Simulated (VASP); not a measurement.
# MoS2 in VASP: further runs

MoS2 is run at these levels: PBE, r2SCAN; tasks: single point.

All numbers are computed with VASP 6.6.1; they aren't measurements. Logs are shortened: lines on timing, memory, paths and dates and some standing lists are left out, and cuts for length are marked.

## Step 1: The cell of the first run

The cell holds a slab with vacuum, 6 atoms: a = 3.185 Å, b = 5.516 Å, c = 18.949 Å, α = 90.00°, β = 90.00°, γ = 90.00°.

## Step 2: Single point, PBE

File INCAR:

```
SYSTEM = MoS2
PREC = Accurate
ENCUT = 520
EDIFF = 1E-6
ISMEAR = 0
SIGMA = 0.1
LREAL = .FALSE.
LASPH = .TRUE.
NELM = 100
ALGO = Normal
ISIF = 2
LWAVE = .FALSE.
LCHARG = .TRUE.
GGA = PE
LELF = .TRUE.
LVHAR = .TRUE.
NBANDS = 35
```

File KPOINTS:

```
regular mesh
0
G
  4 4 1
  0 0 0
```

File POSCAR:

```
MoS2
1.0
    1.5922595385     -2.7578744195      0.0000000000
   -4.7767786154     -2.7578744195      0.0000000000
    0.0000000000      0.0000000000    -18.9492877439
Mo S
2 4
Direct
    0.0000000000      0.6666666667      1.0000000000
    0.5000000000      0.1666666667      1.0000000000
    0.5000000000      0.5000000000      0.0824830365
    1.0000000000      0.0000000000      0.0824830365
    0.5000000000      0.5000000000      0.9175169635
    1.0000000000      1.0000000000      0.9175169635
```

Potentials or basis: VASP PAW PBE potentials, release 64 (Mo_sv, S).

Started as:

```console
cat potpaw_PBE.64/Mo_sv/POTCAR potpaw_PBE.64/S/POTCAR > POTCAR
mpirun -np 1 vasp_std > vasp.out
```

OUTCAR:

```text
SYSTEM = MoS2
   PREC = Accurate
   ENCUT = 520
   EDIFF = 1E-6
   ISMEAR = 0
   LREAL = .FALSE.
   LASPH = .TRUE.
   NELM = 100
   ISIF = 2
   GGA = PE

 ion  position               nearest neighbor table
   1  0.000  0.667  0.000-   4 2.41   6 2.41   5 2.41   3 2.41   3 2.41   5 2.41   2 3.18   2 3.18
                             2 3.18   2 3.18
   2  0.500  0.167  0.000-   3 2.41   5 2.41   4 2.41   6 2.41   4 2.41   6 2.41   1 3.18   1 3.18
                             1 3.18   1 3.18
   3  0.500  0.500  0.082-   2 2.41   1 2.41   1 2.41
   4  0.000  0.000  0.082-   1 2.41   2 2.41   2 2.41
   5  0.500  0.500  0.918-   2 2.41   1 2.41   1 2.41
   6  0.000  0.000  0.918-   1 2.41   2 2.41   2 2.41

  LATTYP: Found a simple orthorhombic cell.
 ALAT       =     3.1845190770
 B/A-ratio  =     1.7320508075
 C/A-ratio  =     5.9504393869

  Lattice vectors:

 A1 = (   1.5922595385,  -2.7578744195,   0.0000000000)
 A2 = (  -4.7767786154,  -2.7578744195,   0.0000000000)
 A3 = (   0.0000000000,   0.0000000000, -18.9492877439)

Analysis of symmetry for initial positions (statically):
=====================================================================
 Subroutine PRICEL returns following result:

  LATTYP: Found a hexagonal cell.
 ALAT       =     3.1845190770
 C/A-ratio  =     5.9504393869

  Lattice vectors:

 A1 = (  -1.5922595385,   2.7578744195,   0.0000000000)
 A2 = (   3.1845190770,   0.0000000000,   0.0000000000)
 A3 = (   0.0000000000,   0.0000000000, -18.9492877439)

   2 primitive cells build up your supercell.

 Routine SETGRP: Setting up the symmetry group for a
 simple orthorhombic supercell.

 Subroutine GETGRP returns: Found  4 space group operations
 (whereof  4 operations were pure point group operations)
 out of a pool of  8 trial point group operations.

The static configuration has the point symmetry C_2v.

Analysis of symmetry for dynamics (positions and initial velocities):
=====================================================================
 Subroutine PRICEL returns following result:

  LATTYP: Found a hexagonal cell.
 ALAT       =     3.1845190770
 C/A-ratio  =     5.9504393869

  Lattice vectors:

 A1 = (  -1.5922595385,   2.7578744195,   0.0000000000)
[... 96 lines left out ...]
   ENCUT  =  520.0 eV  38.22 Ry    6.18 a.u.   5.92 10.26 35.23*2*pi/ulx,y,z
   NELM   =    100;   NELMIN=  2; NELMDL= -5     # of ELM steps
   EDIFF  = 0.1E-05   stopping-criterion for ELM
   LREAL  =      F    real-space projection
   EDIFFG = 0.1E-04   stopping-criterion for IOM
   NSW    =      0    number of steps for IOM
   IBRION =     -1    ionic relax: 0-MD 1-quasi-New 2-CG
   NFREE  =      0    steps in history (QN), initial steepest desc. (CG)
   ISIF   =      2    stress and relaxation
   ISYM   =      2    0-nonsym 1-usesym 2-fastsym
   POTIM  = 0.5000    time-step for ionic-motion
   TEBEG  =    0.0;   TEEND  =   0.0 temperature during run
   PSTRESS=    0.0 pullay stress
   NELECT =      52.0000    total number of electrons
   NUPDOWN=      -1.0000    fix difference up-down
   EMIN   =  10.00;   EMAX   =-10.00  energy-range for DOS
   EFERMI =   0.00;   METHOD = LEGACY
   ISMEAR =     0;   SIGMA  =   0.10  broadening in eV -4-tet -1-fermi 0-gaus
   EFERMI_NEDOS =   21; number of points for ismear=-14 and -15
   IALGO  =     38    algorithm
   IMIX   =      4    mixing-type and parameters
     AMIX     =   0.40;   BMIX     =  1.00
     AMIX_MAG =   1.60;   BMIX_MAG =  1.00
  volume/ion in A,a.u.               =      55.47       374.36
  Fermi-wavevector in a.u.,A,eV,Ry     =   0.881716  1.666202 10.577491  0.777424
  Thomas-Fermi vector in A             =   2.002250
   LORBIT       =      0    0 simple, 1 ext, 2 COOP (PROOUT), +10 PAW based schemes
   GGA     = PE    functional components
   LHFCALC =     F    Hartree Fock is set to
   AEXX    =    0.0000 exact exchange contribution
   IVDW    =     0    specifies the selected vdW correction
   LEPSILON=     F    determine dielectric tensor
   LRPA    =     F    only Hartree local field effects (RPA)
 non-spin polarized calculation
 Gauss-broadening in eV      SIGMA  =   0.10
  energy-cutoff  :      520.00
  volume of cell :      332.84
 maximum number of plane-waves:      9020
 NGX is ok and might be reduce to    24

 number of electron      52.0000017 magnetization

 Free energy of the ion-electron system (eV)
  ---------------------------------------------------
  ext. energy  EPLUGINS =         0.00000000
  ---------------------------------------------------
  free energy    TOTEN  =       -43.74237305 eV

  energy without entropy =      -43.74237305  energy(sigma->0) =      -43.74237305

 E-fermi :  -1.3572     XC(G=0):  -4.0295

 val. band max:       -1.8119909656   @ k =   0.0000   0.0000   0.0000
 cond. band min:       0.0381038293   @ k =   0.2500   0.0000   0.0000
 fundamental gap:      1.8500947949
 Fermi energy:        -1.3571505158

 k-point     1 :       0.0000    0.0000    0.0000
  band No.  band energies     occupation
      1     -62.6756      2.00000
      2     -62.6385      2.00000
      3     -36.9823      2.00000
      4     -36.8119      2.00000
      5     -36.7379      2.00000
      6     -36.6941      2.00000
[... 331 lines left out ...]
     34       2.4927      0.00000
     35       4.3549      0.00000

------------------------ aborting loop because EDIFF is reached ----------------------------------------

  FORCE on cell =-STRESS in cart. coord.  units (eV):
  Direction    XX          YY          ZZ          XY          YZ          ZX
  --------------------------------------------------------------------------------------
  -------------------------------------------------------------------------------------
  Total       -0.0910313     -0.2281282     -0.2089657      0.1187294      0.0000000      0.0000000
  in kB       -0.4381874     -1.0981161     -1.0058760      0.5715151      0.0000000      0.0000000
  external PRESSURE =      -0.8473932 kB  Pullay stress =       0.0000000 kB

 VOLUME and BASIS-vectors are now :
 -----------------------------------------------------------------------------
  energy-cutoff  :      520.00
  volume of cell :      332.84
      direct lattice vectors                 reciprocal lattice vectors
     1.592259539 -2.757874419  0.000000000     0.157009579 -0.271948568  0.000000000
    -4.776778615 -2.757874419  0.000000000    -0.157009579 -0.090649523  0.000000000
     0.000000000  0.000000000-18.949287744     0.000000000  0.000000000 -0.052772432

 POSITION                                       TOTAL-FORCE (eV/Angst)
 -----------------------------------------------------------------------------------
     -3.18452     -1.83858      0.00000         0.015732      0.009083      0.000000
     -0.00000     -1.83858      0.00000         0.015732      0.009083     -0.000000
     -1.59226     -2.75787     -1.56299        -0.007866     -0.004542      0.025790
      0.00000      0.00000     -1.56299        -0.007866     -0.004542      0.025790
     -1.59226     -2.75787    -17.38629        -0.007866     -0.004542     -0.025790
      0.00000      0.00000    -17.38629        -0.007866     -0.004542     -0.025790
 -----------------------------------------------------------------------------------
    total drift:                               -0.000046     -0.000026      0.000000

  FREE ENERGIE OF THE ION-ELECTRON SYSTEM (eV)
  ---------------------------------------------------
  free  energy   TOTEN  =       -43.7423730545 eV

  energy  without entropy=      -43.7423730545  energy(sigma->0) =      -43.74237305
```

stdout:

```text
POSCAR found type information on POSCAR MoS
 POSCAR found :  2 types and       6 ions
 scaLAPACK will be used
 LDA part: xc-table for (Slater+PW92), standard interpolation
 POSCAR, INCAR and KPOINTS ok, starting setup
 FFT: planning ... GRIDC
 FFT: planning ... GRID_SOFT
 FFT: planning ... GRID
 WAVECAR not read
 entering main loop
```

Wall time 2.9 min (1 thread of Intel Xeon Platinum 8488C (Sapphire Rapids), shared host); peak memory 0.37 GiB.

Results:

- Free energy: -43.7424 eV
- Largest force: 0.027 eV/Å
- Band gap on the k mesh: 1.85 eV

Forces on the atoms (eV/Å):
```
Mo   0.016  0.009  0.000
Mo   0.016  0.009  0.000
S   -0.008 -0.005  0.026
S   -0.008 -0.005  0.026
S   -0.008 -0.005 -0.026
S   -0.008 -0.005 -0.026
```

Caveat: the k points lie up to 0.49 Å⁻¹ apart; there is no dipole correction, which matters where the two faces differ.

## Step 3: Single point, PBE

File INCAR:

```
SYSTEM = MoS2
PREC     = Accurate       ! precision mode
ENCUT    = 520            ! plane-wave cutoff, eV
EDIFF    = 1E-7           ! SCF threshold, eV
ISMEAR   = 0              ! smearing method
SIGMA    = 0.02           ! smearing width, eV
LREAL    = .False.        ! projectors in reciprocal space
LASPH    = .True.         ! aspherical terms in the spheres
NELM     = 80             ! most SCF steps
ALGO     = Normal         ! electronic algorithm
ISIF     = 2              ! what is computed and relaxed
LWAVE    = .False.        ! write WAVECAR
LCHARG   = .False.        ! write CHGCAR
GGA      = PE             ! functional
NBANDS   = 20             ! bands
```

File KPOINTS:

```
regular mesh
0
Gamma
  12 12 2
  0 0 0
```

File POSCAR:

```
MoS2
1.0
    3.1845190770      0.0000000000      0.0000000000
   -1.5922595385      2.7578744195      0.0000000000
    0.0000000000      0.0000000000     18.9492877439
Mo S
1 2
Direct
    0.6666666667      0.3333333333      0.0000000000
    0.0000000000      0.0000000000      0.9175169635
    0.0000000000      0.0000000000      0.0824830365
```

Potentials or basis: VASP PAW PBE potentials, release 64 (Mo_sv, S).

Started as:

```console
cat potpaw_PBE.64/Mo_sv/POTCAR potpaw_PBE.64/S/POTCAR > POTCAR
mpirun -np 1 vasp_std > vasp.out
```

Run time: 3.5 min. Hardware: 1 thread of Intel Xeon Platinum 8488C (Sapphire Rapids), shared host; peak memory 0.32 GiB.

Results (log left out):

```yaml
Free_energy: -21.8528 eV
Largest_force: 0.016 eV/Å
Band_gap_on_the_k_mesh: 1.67 eV (least direct gap 1.68 eV)
```

Forces in eV/Å, atoms in the order of the input:
```
Mo   0.000  0.000  0.000
S    0.000  0.000  0.016
S    0.000  0.000 -0.016
```

Levels at points of the mesh, in eV from the valence-band top:
```
           k point  band 11  band 12  band 13  band 14  band 15  band 16
(0.00, 0.00, 0.00)    -1.49    -1.49     0.00     2.76     2.76     3.01
(0.50, 0.00, 0.00)    -1.87    -0.97    -0.62     2.24     2.76     3.88
(0.00, 0.00, 0.50)    -1.49    -1.49     0.00     2.76     2.76     3.01
(0.50, 0.00, 0.50)    -1.87    -0.97    -0.62     2.24     2.76     3.88
```

Caveat: there is no dipole correction, which matters where the two faces differ.

## Step 4: Single point, PBE, collinear spin

File INCAR:

```
SYSTEM = MoS2
  PREC = Accurate
  ENCUT = 520
  EDIFF = 1E-6
  ISMEAR = 0
  SIGMA = 0.1
  LREAL = .FALSE.
  LASPH = .TRUE.
  NELM = 150
  ALGO = Normal
  ISIF = 2
  LWAVE = .FALSE.
  LCHARG = .FALSE.
  ISPIN = 2
  MAGMOM = 1 0 0
  LORBIT = 11
  LMAXMIX = 4
  GGA = PE
  NBANDS = 24
```

File KPOINTS:

```
Automatic mesh
0
G
  1 6 6
  0 0 0
```

File POSCAR:

```
MoS2
1.0
   18.9492701106      0.0000000000      0.0000000000
    0.0000000000      1.5922338890      2.7574923879
    0.0000000000     -1.5922338890      2.7574923879
Mo S
1 2
Direct
    0.0000000000     -0.0000180721     -0.0000180721
    0.0824385264      0.3333423711      0.3333423711
    0.9175614736      0.3333423711      0.3333423711
```

Started as:

```console
cat potpaw_PBE.64/Mo_sv/POTCAR potpaw_PBE.64/S/POTCAR > POTCAR
mpirun -np 1 vasp_std > vasp.out
```

Wall time 2.6 min (1 thread of Intel Xeon Platinum 8488C (Sapphire Rapids), shared host); peak memory 0.36 GiB.

It converged, with:

- Free energy: -21.8515 eV
- Largest force: 0.005 eV/Å
- Band gap on the k mesh: 1.67 eV (least direct gap 1.68 eV)
- Net moment: 0.00 μB per cell
- Valence electrons inside the program's atomic spheres: Mo 12.43; S 3.70

Forces in eV/Å, atoms in the order of the input:
```
Mo   0.000  0.000  0.002
S    0.005  0.000 -0.001
S   -0.005  0.000 -0.001
```

Levels at points of the mesh, in eV from the valence-band top:
Spin up:
```
           k point  band 10  band 11  band 12  band 13  band 14  band 15  band 16  band 17
(0.00, 0.00, 0.00)    -1.77    -1.50    -1.50     0.00     2.76     2.76     3.01     3.01
(0.00, 0.50, 0.00)    -3.15    -1.87    -0.97    -0.63     2.24     2.75     3.88     4.31
(0.00, 0.50, 0.50)    -3.15    -1.87    -0.98    -0.62     2.24     2.75     3.88     4.31
```
Spin down:
```
           k point  band 11  band 12  band 13  band 14  band 15  band 16
(0.00, 0.00, 0.00)    -1.50    -1.50     0.00     2.76     2.76     3.01
(0.00, 0.50, 0.00)    -1.87    -0.97    -0.63     2.24     2.75     3.88
(0.00, 0.50, 0.50)    -1.87    -0.98    -0.62     2.24     2.75     3.88
```

Caveat: there is no dipole correction, which matters where the two faces differ.

## Step 5: Single point, r2SCAN

File POSCAR:

```
MoS2
1.0
    3.1845190770      0.0000000000      0.0000000000
   -1.5922595385      2.7578744195      0.0000000000
    0.0000000000      0.0000000000     18.9492877439
Mo S
1 2
Direct
    0.6666666667      0.3333333333      0.0000000000
    0.0000000000      0.0000000000      0.9175169635
    0.0000000000      0.0000000000      0.0824830365
```

File INCAR.step1:

```
PREC = Accurate
ENCUT = 520
ISMEAR = 0
SIGMA = 0.02
LREAL = F
LASPH = T
NELM = 100
NBANDS = 20
GGA = PE
ALGO = Normal
EDIFF = 1E-4
LWAVE = T
LCHARG = F
```

File INCAR.step2:

```
PREC = Accurate
ENCUT = 520
EDIFF = 1E-6
ISMEAR = 0
SIGMA = 0.02
LREAL = F
LASPH = T
NELM = 100
ALGO = Normal
ISIF = 2
LWAVE = F
LCHARG = F
METAGGA = R2SCAN
LMIXTAU = T
NBANDS = 20
ISTART = 1
```

File KPOINTS:

```
regular mesh
0
Gamma
  12 12 2
```

Started as:

```console
cat potpaw_PBE.64/Mo_sv/POTCAR potpaw_PBE.64/S/POTCAR > POTCAR
cp INCAR.step1 INCAR
mpirun -np 1 vasp_std > vasp.out
cp INCAR.step2 INCAR
mpirun -np 1 vasp_std > vasp.out
```

It took 5.6 min on 1 thread of Intel Xeon Platinum 8488C (Sapphire Rapids), shared host; peak memory 0.37 GiB.

The run converged. Its results:

```yaml
Free_energy: -44.9989 eV
Largest_force: 0.207 eV/Å
Band_gap_on_the_k_mesh: 1.75 eV (least direct gap 1.79 eV)
```

Forces in eV/Å, atoms in the order of the input:
```
Mo   0.000  0.000  0.000
S    0.000  0.000  0.207
S    0.000  0.000 -0.207
```

Levels at points of the mesh, in eV from the valence-band top:
```tsv
k point	band 11	band 12	band 13	band 14	band 15	band 16
(0.00, 0.00, 0.00)	-1.63	-1.63	0.00	2.92	2.92	3.15
(0.50, 0.00, 0.00)	-2.02	-1.10	-0.66	2.37	2.88	4.16
(0.00, 0.00, 0.50)	-1.63	-1.63	0.00	2.92	2.92	3.15
(0.50, 0.00, 0.50)	-2.02	-1.10	-0.66	2.37	2.88	4.16
```

Caveat: there is no dipole correction, which matters where the two faces differ; the PAW data sets were made with another functional, which shifts forces and pressure a little.

## Step 6: The runs side by side

| level | spin | cell | k mesh | smearing | gap on the mesh (eV) | largest force (eV/Å) |
| --- | --- | --- | --- | --- | --- | --- |
| PBE | off | a = 3.185, b = 5.516, c = 18.949 Å, 6 atoms, atomic positions A | 4 × 4 × 1 | gaussian 0.1 eV | 1.85 | 0.03 |
| PBE | off | a = 3.185, b = 3.185, c = 18.949 Å, angles 90.0, 90.0, 120.0°, 3 atoms, atomic positions B | 12 × 12 × 2 | gaussian 0.02 eV | 1.67 | 0.02 |
| PBE | collinear | a = 18.949, b = 3.184, c = 3.184 Å, angles 60.0, 90.0, 90.0°, 3 atoms, atomic positions C | 1 × 6 × 6 | gaussian 0.1 eV | 1.67 | 0.01 |
| r2SCAN | off | a = 3.185, b = 3.185, c = 18.949 Å, angles 90.0, 90.0, 120.0°, 3 atoms, atomic positions B | 12 × 12 × 2 | gaussian 0.02 eV | 1.75 | 0.21 |

Alike in all rows: task single point; potentials or basis VASP PAW PBE potentials, release 64 (Mo_sv, S); cutoff (eV) 520.

Caveats: some runs use coarse meshes; there is no dipole correction, which matters where the two faces differ; the PAW data sets were made with another functional, which shifts forces and pressure a little (at least some runs).

Absolute energies hang on the potentials; compare differences alone.
